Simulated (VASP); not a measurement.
# SrTiO3 (Pm-3m) in VASP: single point with LDA

Aim: the single point of SrTiO3 with LDA.

Program: VASP 6.6.1. These are calculated values, not measurements. Logs are shortened: lines on timing, memory, paths and dates and some standing lists are left out, and cuts for length are marked.

## 1. The cell of the first run

Symmetry: Pm-3m, No. 221, cubic system. Conventional cell: a = 3.855 Å, b = 3.855 Å, c = 3.855 Å, α = 90.00°, β = 90.00°, γ = 90.00°. Within 3.6 Å of Sr (site symmetry m-3m) lie 12 O at 2.73 Å and 8 Ti at 3.34 Å. Within 2.6 Å of Ti (site symmetry m-3m) lie 6 O at 1.93 Å. O (site symmetry 4/mmm) has 2 Ti at 1.93 Å within 2.6 Å.

## 2. Single point, LDA

File INCAR:

```
ALGO = Normal
EDIFF = 1E-6
ENCUT = 600
GGA = CA
GGA_COMPAT = F
ISIF = 2
ISMEAR = 0
LASPH = T
LCHARG = F
LREAL = F
LWAVE = F
NBANDS = 28
NELM = 120
PREC = Accurate
SIGMA = 0.02
```

File KPOINTS:

```
k-points
0
Gamma
  8 8 8
```

File POSCAR:

```
SrTiO3
1.0
    3.8547969390      0.0000000000      0.0000000000
    0.0000000000      3.8547969390      0.0000000000
    0.0000000000      0.0000000000      3.8547969390
Sr Ti O
1 1 3
Direct
    0.0000000000      0.0000000000      0.0000000000
    0.5000000000      0.5000000000      0.5000000000
    0.5000000000      0.5000000000      0.0000000000
    0.0000000000      0.5000000000      0.5000000000
    0.5000000000      0.0000000000      0.5000000000
```

Potentials or basis: VASP PAW LDA potentials, release 64 (Sr_sv, Ti_sv, O).

On the command line:

```console
$ cat potpaw_LDA.64/Sr_sv/POTCAR potpaw_LDA.64/Ti_sv/POTCAR potpaw_LDA.64/O/POTCAR > POTCAR
$ mpirun -np 1 vasp_std > vasp.out
```

OUTCAR:

```text
EDIFF = 1E-6
   ENCUT = 600
   GGA = CA
   ISIF = 2
   ISMEAR = 0
   LASPH = T
   LREAL = F
   NELM = 120
   PREC = Accurate

 ion  position               nearest neighbor table
   1  0.000  0.000  0.000-   3 2.73   4 2.73   5 2.73   4 2.73   5 2.73   3 2.73   4 2.73   4 2.73
                             3 2.73   5 2.73   5 2.73   3 2.73   2 3.34   2 3.34   2 3.34   2 3.34
   2  0.500  0.500  0.500-   3 1.93   4 1.93   5 1.93   3 1.93   5 1.93   4 1.93   1 3.34   1 3.34
                             1 3.34   1 3.34   1 3.34   1 3.34   1 3.34   1 3.34
   3  0.500  0.500  0.000-   2 1.93   2 1.93   1 2.73   1 2.73   1 2.73   1 2.73
   4  0.000  0.500  0.500-   2 1.93   2 1.93   1 2.73   1 2.73   1 2.73   1 2.73
   5  0.500  0.000  0.500-   2 1.93   2 1.93   1 2.73   1 2.73   1 2.73   1 2.73

  LATTYP: Found a simple cubic cell.
 ALAT       =     3.8547969390

  Lattice vectors:

 A1 = (   3.8547969390,   0.0000000000,   0.0000000000)
 A2 = (   0.0000000000,   3.8547969390,   0.0000000000)
 A3 = (   0.0000000000,   0.0000000000,   3.8547969390)

Analysis of symmetry for initial positions (statically):
=====================================================================
 Subroutine PRICEL returns:
 Original cell was already a primitive cell.

 Routine SETGRP: Setting up the symmetry group for a
 simple cubic supercell.

 Subroutine GETGRP returns: Found 48 space group operations
 (whereof 48 operations were pure point group operations)
 out of a pool of 48 trial point group operations.

The static configuration has the point symmetry O_h .

Analysis of symmetry for dynamics (positions and initial velocities):
=====================================================================
 Subroutine PRICEL returns:
 Original cell was already a primitive cell.

 Routine SETGRP: Setting up the symmetry group for a
 simple cubic supercell.

 Subroutine GETGRP returns: Found 48 space group operations
 (whereof 48 operations were pure point group operations)
 out of a pool of 48 trial point group operations.

The dynamic configuration has the point symmetry O_h .

 Subroutine INISYM returns: Found 48 space group operations
 (whereof 48 operations are pure point group operations),
 and found     1 'primitive' translations

----------------------------------------------------------------------------------------

                                     Primitive cell

  volume of cell :      57.2802

  direct lattice vectors                    reciprocal lattice vectors
     3.854796939  0.000000000  0.000000000     0.259417037  0.000000000  0.000000000
     0.000000000  3.854796939  0.000000000     0.000000000  0.259417037  0.000000000
     0.000000000  0.000000000  3.854796939     0.000000000  0.000000000  0.259417037

  length of vectors
     3.854796939  3.854796939  3.854796939     0.259417037  0.259417037  0.259417037

  position of ions in fractional coordinates (direct lattice)
     0.000000000  0.000000000  0.000000000
     0.500000000  0.500000000  0.500000000
     0.500000000  0.500000000  0.000000000
     0.000000000  0.500000000  0.500000000
     0.500000000  0.000000000  0.500000000

  ion indices of the primitive-cell ions
   primitive index   ion index
                 1           1
                 2           2
                 3           3
                 4           4
                 5           5

----------------------------------------------------------------------------------------

 KPOINTS: k-points

Automatic generation of k-mesh.
 Grid dimensions read from file:
 generate k-points for:    8    8    8

 Generating k-lattice:

  Cartesian coordinates                     Fractional coordinates (reciprocal lattice)
     0.032427130  0.000000000  0.000000000     0.125000000  0.000000000  0.000000000
     0.000000000  0.032427130  0.000000000     0.000000000  0.125000000  0.000000000
     0.000000000  0.000000000  0.032427130     0.000000000  0.000000000  0.125000000

  Length of vectors
     0.032427130  0.032427130  0.032427130

  Shift w.r.t. Gamma in fractional coordinates (k-lattice)
     0.000000000  0.000000000  0.000000000

 Subroutine IBZKPT returns following result:
 ===========================================

 Found     35 irreducible k-points:

 Following reciprocal coordinates:
            Coordinates               Weight
  0.000000  0.000000  0.000000      1.000000
  0.125000  0.000000  0.000000      6.000000
  0.250000  0.000000  0.000000      6.000000
  0.375000  0.000000  0.000000      6.000000
  0.500000  0.000000  0.000000      3.000000
  0.125000  0.125000  0.000000     12.000000
[... 16 lines left out ...]
  0.375000  0.375000  0.125000     24.000000
  0.500000  0.375000  0.125000     24.000000
 [... further k-points ...]
   k-points           NKPTS =     35   k-points in BZ     NKDIM =     35   number of bands    NBANDS=     28
   number of dos      NEDOS =    301   number of ions     NIONS =      5
   total plane-waves  NPLWV =  32768
   dimension x,y,z NGX =    32 NGY =   32 NGZ =   32
   dimension x,y,z NGXF=    64 NGYF=   64 NGZF=   64
   ions per type =               1   1   3
   NGX,Y,Z   is equivalent  to a cutoff of  13.80, 13.80, 13.80 a.u.
   NGXF,Y,Z  is equivalent  to a cutoff of  27.60, 27.60, 27.60 a.u.
 SYSTEM =  unknown system
   PREC   = accura    normal or accurate (medium, high low for compatibility)
   ISTART =      0    job   : 0-new  1-cont  2-samecut
   ICHARG =      2    charge: 1-file 2-atom 10-const
   ISPIN  =      1    spin polarized calculation?
   LNONCOLLINEAR =      F non collinear calculations
   LSORBIT =      F    spin-orbit coupling
   LASPH  =      T    aspherical Exc in radial PAW
   ENCUT  =  600.0 eV  44.10 Ry    6.64 a.u.   7.70  7.70  7.70*2*pi/ulx,y,z
   NELM   =    120;   NELMIN=  2; NELMDL= -5     # of ELM steps
   EDIFF  = 0.1E-05   stopping-criterion for ELM
   LREAL  =      F    real-space projection
   EDIFFG = 0.1E-04   stopping-criterion for IOM
   NSW    =      0    number of steps for IOM
   IBRION =     -1    ionic relax: 0-MD 1-quasi-New 2-CG
   NFREE  =      0    steps in history (QN), initial steepest desc. (CG)
   ISIF   =      2    stress and relaxation
   ISYM   =      2    0-nonsym 1-usesym 2-fastsym
   POTIM  = 0.5000    time-step for ionic-motion
   TEBEG  =    0.0;   TEEND  =   0.0 temperature during run
   PSTRESS=    0.0 pullay stress
   NELECT =      40.0000    total number of electrons
   NUPDOWN=      -1.0000    fix difference up-down
   EMIN   =  10.00;   EMAX   =-10.00  energy-range for DOS
   EFERMI =   0.00;   METHOD = LEGACY
   ISMEAR =     0;   SIGMA  =   0.02  broadening in eV -4-tet -1-fermi 0-gaus
   EFERMI_NEDOS =   21; number of points for ismear=-14 and -15
   IALGO  =     38    algorithm
   IMIX   =      4    mixing-type and parameters
     AMIX     =   0.40;   BMIX     =  1.00
     AMIX_MAG =   1.60;   BMIX_MAG =  1.00
  volume/ion in A,a.u.               =      11.46        77.31
  Fermi-wavevector in a.u.,A,eV,Ry     =   1.452424  2.744683 28.701960  2.109535
  Thomas-Fermi vector in A             =   2.569807
   LORBIT       =      0    0 simple, 1 ext, 2 COOP (PROOUT), +10 PAW based schemes
   GGA     = CA    functional components
   LHFCALC =     F    Hartree Fock is set to
   AEXX    =    0.0000 exact exchange contribution
   IVDW    =     0    specifies the selected vdW correction
   LEPSILON=     F    determine dielectric tensor
   LRPA    =     F    only Hartree local field effects (RPA)
 non-spin polarized calculation
 Gauss-broadening in eV      SIGMA  =   0.02
  energy-cutoff  :      600.00
  volume of cell :       57.28
 maximum number of plane-waves:      1936
 NGX is ok and might be reduce to    32
   NGX = 15   NGY = 15   NGZ = 15

 number of electron      39.9999998 magnetization

 Free energy of the ion-electron system (eV)
  ---------------------------------------------------
  ext. energy  EPLUGINS =         0.00000000
  ---------------------------------------------------
  free energy    TOTEN  =       -44.18352810 eV

  energy without entropy =      -44.18352810  energy(sigma->0) =      -44.18352810

 E-fermi :   4.3579     XC(G=0): -11.9985

 val. band max:        4.2045545731   @ k =   0.5000   0.5000   0.5000
 cond. band min:       6.0207563778   @ k =   0.0000   0.0000   0.0000
 fundamental gap:      1.8162018047
 Fermi energy:         4.3578685380

 k-point     1 :       0.0000    0.0000    0.0000
  band No.  band energies     occupation
      1     -51.3642      2.00000
      2     -28.1762      2.00000
      3     -28.0448      2.00000
      4     -28.0448      2.00000
      5     -28.0448      2.00000
      6     -13.0684      2.00000
[... 20 lines left out ...]
     27       9.4728      0.00000
     28      10.5484      0.00000

 k-point     2 :       0.1250    0.0000    0.0000
  band No.  band energies     occupation
      1     -51.3639      2.00000
      2     -28.1935      2.00000
      3     -28.0443      2.00000
      4     -28.0443      2.00000
      5     -28.0359      2.00000
      6     -13.0824      2.00000
[... 20 lines left out ...]
     27       9.7631      0.00000
     28      10.9298      0.00000

 k-point     3 :       0.2500    0.0000    0.0000
  band No.  band energies     occupation
      1     -51.3632      2.00000
      2     -28.2312      2.00000
      3     -28.0429      2.00000
      4     -28.0429      2.00000
      5     -28.0181      2.00000
      6     -13.1758      2.00000
[... 20 lines left out ...]
     27      10.5048      0.00000
     28      11.9568      0.00000

 k-point     4 :       0.3750    0.0000    0.0000
  band No.  band energies     occupation
      1     -51.3625      2.00000
      2     -28.2660      2.00000
      3     -28.0415      2.00000
      4     -28.0415      2.00000
      5     -28.0029      2.00000
      6     -13.3111      2.00000
[... 578 lines left out ...]
     27      12.4199      0.00000
     28      12.7679      0.00000

 k-point    23 :       0.3750    0.3750    0.1250
  band No.  band energies     occupation
      1     -51.3605      2.00000
      2     -28.1867      2.00000
      3     -28.1169      2.00000
      4     -28.0587      2.00000
      5     -28.0474      2.00000
      6     -12.6558      2.00000
[... 20 lines left out ...]
     27      12.5214      0.00000
     28      12.9727      0.00000

 k-point    24 :       0.5000    0.3750    0.1250
  band No.  band energies     occupation
      1     -51.3602      2.00000
      2     -28.1756      2.00000
      3     -28.1164      2.00000
      4     -28.0750      2.00000
      5     -28.0508      2.00000
      6     -12.5591      2.00000
[... 20 lines left out ...]
     27      12.7521      0.00000
     28      13.0931      0.00000

 [... further k-points ...]

------------------------ aborting loop because EDIFF is reached ----------------------------------------

  FORCE on cell =-STRESS in cart. coord.  units (eV):
  Direction    XX          YY          ZZ          XY          YZ          ZX
  --------------------------------------------------------------------------------------
  -------------------------------------------------------------------------------------
  Total        0.2810671      0.2810671      0.2810671      0.0000000     -0.0000000      0.0000000
  in kB        7.8616921      7.8616921      7.8616921      0.0000000     -0.0000000      0.0000000
  external PRESSURE =       7.8616921 kB  Pullay stress =       0.0000000 kB

 VOLUME and BASIS-vectors are now :
 -----------------------------------------------------------------------------
  energy-cutoff  :      600.00
  volume of cell :       57.28
      direct lattice vectors                 reciprocal lattice vectors
     3.854796939  0.000000000  0.000000000     0.259417037  0.000000000  0.000000000
     0.000000000  3.854796939  0.000000000     0.000000000  0.259417037  0.000000000
     0.000000000  0.000000000  3.854796939     0.000000000  0.000000000  0.259417037

 POSITION                                       TOTAL-FORCE (eV/Angst)
 -----------------------------------------------------------------------------------
      0.00000      0.00000      0.00000         0.000000      0.000000      0.000000
      1.92740      1.92740      1.92740         0.000000      0.000000      0.000000
      1.92740      1.92740      0.00000         0.000000      0.000000      0.000000
      0.00000      1.92740      1.92740         0.000000      0.000000      0.000000
      1.92740      0.00000      1.92740         0.000000      0.000000      0.000000
 -----------------------------------------------------------------------------------
    total drift:                                0.000000     -0.000000     -0.000000

  FREE ENERGIE OF THE ION-ELECTRON SYSTEM (eV)
  ---------------------------------------------------
  free  energy   TOTEN  =       -44.1835280991 eV

  energy  without entropy=      -44.1835280991  energy(sigma->0) =      -44.18352810
```

It took 40 s on 1 thread of Intel Xeon (Emerald Rapids), shared host; peak memory 0.2 GiB.

Results:

| Quantity | Value |
| --- | --- |
| Free energy | -44.1835 eV |
| Pressure | 0.8 GPa |
| Band gap on the k mesh | 1.82 eV (least direct gap 2.15 eV) |

A k mesh can miss the band edges.
